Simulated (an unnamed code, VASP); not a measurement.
**InAs in VASP and in the unnamed code**

POSCAR

```
InAs
1.0
    0.0264213391      3.0496448402      3.0232235012
    3.0496448402      0.0264213391      3.0232235012
    3.0760661793      3.0760661793      0.0000000000
In As
1 1
Direct
    0.0014757864      0.0014757864     -0.0014757864
    0.2485242136      0.2485242136      0.2514757864
```

Contents of INCAR.step1:

```
SYSTEM = InAs
PREC = Accurate
ENCUT = 550
ISMEAR = 0
SIGMA = 0.01
LREAL = .FALSE.
LASPH = .TRUE.
NELM = 200
MAGMOM = 0 0 0 0 0 0
LSORBIT = .TRUE.
GGA_COMPAT = .FALSE.
NBANDS = 30
GGA = PE
ALGO = Normal
EDIFF = 1E-5
LWAVE = .TRUE.
LCHARG = .FALSE.
```

File INCAR.step2:

```
SYSTEM = InAs
PREC = Accurate
ENCUT = 550
EDIFF = 1E-6
ISMEAR = 0
SIGMA = 0.01
LREAL = .FALSE.
LASPH = .TRUE.
NELM = 200
ALGO = Normal
ISIF = 2
LWAVE = .FALSE.
LCHARG = .FALSE.
MAGMOM = 0 0 0 0 0 0
LORBIT = 11
LSORBIT = .TRUE.
GGA_COMPAT = .FALSE.
LORBMOM = .TRUE.
METAGGA = R2SCAN
LMIXTAU = .TRUE.
NBANDS = 30
ISTART = 1
```

File KPOINTS:

```
regular mesh
0
G
  8 8 8
  0 0 0
```

Input for the unnamed code:

```yaml
crystal:
  lattice:
    - [0.0264213341, 3.0496448377, 3.0232235035]
    - [3.0496448377, 0.0264213341, 3.0232235035]
    - [3.0760661718, 3.0760661718, 0.0]
  atoms:
    - { symbol: In, position: [0.0014757858, 0.0014757858, -0.0014757858] }
    - { symbol: As, position: [0.2485242142, 0.2485242142, 0.2514757858] }
basis:
  ecutwfc: 500
kpoints:
  mp_grid: { grid: [8, 8, 8] }
  band_path:
    path:
      - [0.0, 0.0, 0.0]
      - [0.0, 0.0, 0.0]
      - [0.0, 0.0, 0.0]
      - [0.0, 0.0, 0.0]
      - [0.0, 0.0, 0.0]
      - [0.0, 0.0, 0.0]
      - [0.0, 0.0, 0.0]
      - [0.0, 0.0, 0.0]
      - [0.0, 0.0, 0.0]
      - [0.0, 0.0, 0.0]
      - [0.0, 0.0, 0.0]
      - [0.0, 0.0, 0.0]
      - [0.0, 0.0, 0.0]
      - [0.0, 0.0, 0.0]
      - [0.0, 0.0, 0.0]
      - [0.0, 0.0, 0.0]
      - [0.0, 0.0, 0.0]
      - [0.0, 0.0, 0.0]
      - [0.0, 0.0, 0.0]
      - [0.0, 0.0, 0.0]
      - [0.0, 0.0, 0.0]
      - [0.0, 0.0, 0.0]
      - [0.0, 0.0, 0.0]
      - [0.0, 0.0, 0.0]
      - [0.0, 0.0, 0.0]
      - [0.0, 0.0, 0.0]
      - [0.3, 0.3, 0.0]
      - [0.3166666667, 0.3166666667, 0.0]
      - [0.3333333333, 0.3333333333, 0.0]
      - [0.35, 0.35, 0.0]
      - [0.3666666667, 0.3666666667, 0.0]
      - [0.3833333333, 0.3833333333, 0.0]
      - [0.4, 0.4, 0.0]
      - [0.4166666667, 0.4166666667, 0.0]
      - [0.4333333333, 0.4333333333, 0.0]
      - [0.45, 0.45, 0.0]
      - [0.4666666667, 0.4666666667, 0.0]
      - [0.4833333333, 0.4833333333, 0.0]
      - [0.5, 0.5, 0.0]
      - [0.0, 0.3, 0.3]
      - [0.0, 0.3166666667, 0.3166666667]
      - [0.0, 0.3333333333, 0.3333333333]
      - [0.0, 0.35, 0.35]
      - [0.0, 0.3666666667, 0.3666666667]
      - [0.0, 0.3833333333, 0.3833333333]
      - [0.0, 0.4, 0.4]
      - [0.0, 0.4166666667, 0.4166666667]
      - [0.0, 0.4333333333, 0.4333333333]
      - [0.0, 0.45, 0.45]
      - [0.0, 0.4666666667, 0.4666666667]
      - [0.0, 0.4833333333, 0.4833333333]
      - [0.0, 0.5, 0.5]
      - [0.5, 0.5, 0.5]
      - [0.5, 0.5, 0.5]
      - [0.5, 0.5, 0.5]
      - [0.5, 0.5, 0.5]
      - [0.5, 0.5, 0.5]
      - [0.5, 0.5, 0.5]
      - [0.5, 0.5, 0.5]
      - [0.5, 0.5, 0.5]
      - [0.5, 0.5, 0.5]
      - [0.5, 0.5, 0.5]
      - [0.5, 0.5, 0.5]
      - [0.5, 0.5, 0.5]
      - [0.5, 0.5, 0.5]
      - [0.0, 0.0, 0.5]
      - [0.0, 0.0, 0.5]
      - [0.0, 0.0, 0.5]
      - [0.0, 0.0, 0.5]
      - [0.0, 0.0, 0.5]
      - [0.0, 0.0, 0.5]
      - [0.0, 0.0, 0.5]
      - [0.0, 0.0, 0.5]
      - [0.0, 0.0, 0.5]
      - [0.0, 0.0, 0.5]
      - [0.0, 0.0, 0.5]
      - [0.0, 0.0, 0.5]
      - [0.0, 0.0, 0.5]
    npoints: 1
hamiltonian:
  xc: r2scan
  pseudopotentials: { kind: paw_fr, paw: { folder: soft_1 } }
scf:
  occupations: { method: gaussian, width: 0.01 }
  n_extra_bands: 10
output:
  eigenvalues: true
magnetization:
  noncollinear: true
  spin_orbit: true
```

Alike in both runs: task single point; functional r2SCAN; k mesh 8 × 8 × 8; occupations gaussian, width 0.01 eV; non-collinear spin, spin-orbit coupling.

```csv
,VASP,unnamed code
version,VASP 6.6.1,unnamed code
potentials or method,"VASP PAW PBE potentials, release 64 (In_d, As), cutoff 550 eV","plane waves, PAW"
valence electrons in the cell,18,28
```

```tsv
	VASP	unnamed code	unnamed code less VASP
net moment per atom (μB)	0.00	0.00	0.000
```

VASP's potentials were made for PBE, not for r2SCAN. The functional is the same, so the differences come from potentials, cutoffs and numerics. VASP's potentials hold 18 valence electrons a cell and the unnamed code's 28, so a difference there can come from the potentials and not from the codes.

Run times:

- unnamed code: 40 s of wall time on 4 threads of an Arm Neoverse V1, started by `dft run input.yaml --threads 4 --pin off --max-ram 10240MiB --backend cpu --events-out ev --progress --plain --runs-dir out`.

Each time is that of a single run on a host shared with other jobs, which can slow it. A time includes anything else that the run computed. The unnamed code was a development build. These times show the scale of the cost.
